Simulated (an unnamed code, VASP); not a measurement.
# Two plane-wave programs on ScGa2AsP2

The input INCAR:

```
SYSTEM = ScGa2AsP2
PREC = Accurate
ENCUT = 600
EDIFF = 1E-6
ISMEAR = 0
SIGMA = 0.1
LREAL = .False.
LASPH = .True.
NELM = 80
ALGO = Normal
ISIF = 3
LWAVE = .False.
LCHARG = .False.
GGA = PE
IBRION = 2
NSW = 90
EDIFFG = -0.04
```

The input KPOINTS:

```
regular mesh
0
Gamma
  4 4 2
  0 0 0
```

POSCAR

```
ScGa2AsP2
1.0
    4.0611061200      0.0000000000      0.0000000000
    0.0000000000      4.0611061200      0.0000000000
    0.0000000000      0.0000000000      8.2868558600
Sc Ga P As
1 2 2 1
Direct
    0.0000000000      0.0000000000      0.0000000000
    0.0000000000      0.0000000000      0.5000000000
    0.5000000000      0.5000000000      0.0000000000
    0.0000000000      0.5000000000      0.5000000000
    0.5000000000      0.0000000000      0.5000000000
    0.5000000000      0.5000000000      0.5000000000
```

Input for the unnamed code:

```yaml
crystal:
  lattice:
    - [4.06110612, 0.0, 0.0]
    - [0.0, 4.06110612, 0.0]
    - [0.0, 0.0, 8.28685586]
  atoms:
    - { symbol: Sc, position: [0.0, 0.0, 0.0] }
    - { symbol: Ga, position: [0.0, 0.0, 0.5] }
    - { symbol: Ga, position: [0.5, 0.5, 0.0] }
    - { symbol: P, position: [0.0, 0.5, 0.5] }
    - { symbol: P, position: [0.5, 0.0, 0.5] }
    - { symbol: As, position: [0.5, 0.5, 0.5] }
basis:
  ecutwfc: 420
kpoints:
  mp_grid: { grid: [4, 4, 2] }
hamiltonian:
  xc: pbe
scf:
  occupations: { method: gaussian, width: 0.1 }
  lower_state_search: "off"
output:
  forces: true
  stress: true
  eigenvalues: true
relax:
  adjacent_minimum: "off"
  f_tol: 0.04
  max_steps: 70
  cell: { stress_tol: 0.4 }
```

Alike in both runs: task relaxation of cell and atoms; functional PBE; k mesh 4 × 4 × 2; occupations gaussian, width 0.1 eV; no spin polarisation.

```csv
,VASP,unnamed code
version,VASP 6.6.1,unnamed code
potentials or method,"VASP PAW PBE potentials, release 64 (Sc_sv, Ga_d, P, As)","scalar-relativistic, plane waves, PAW"
plane-wave cutoff (eV),600,420
valence electrons in the cell,52,62
```

VASP gave:

```
gap on the k mesh at the Fermi level, each at its own relaxed structure (eV)  : none
relaxed volume (Å³/atom)                                                      : 21.58
relaxed length of the cell vector where the two differ most in proportion (Å) : 5.056
```

What did the unnamed code give for the same quantities?

gap on the k mesh at the Fermi level, each at its own relaxed structure (eV): none; relaxed volume (Å³/atom): 21.67; relaxed length of the cell vector where the two differ most in proportion (Å): 5.074.

A gap of «none» marks a metal or a gap that the smearing closes. VASP's potentials hold 52 valence electrons a cell and the unnamed code's 62, so a difference there can come from the potentials and not from the codes.

The k mesh is coarse, so the values compare programs but aren't converged.

Cost of the runs:

- unnamed code: 200 s of wall time on 1 thread of an Intel Xeon at 2.5 GHz (Skylake/Cascade Lake), started by `dft run input.yaml --threads 1 --pin off --max-ram 2560MiB --backend cpu --events-out ev --progress --plain --runs-dir out`.

Each time is that of a single run on a host shared with other jobs, which can slow it. The unnamed code's time covers its whole relaxation, of 18 steps. The unnamed code was a development build. These times show the scale of the cost.
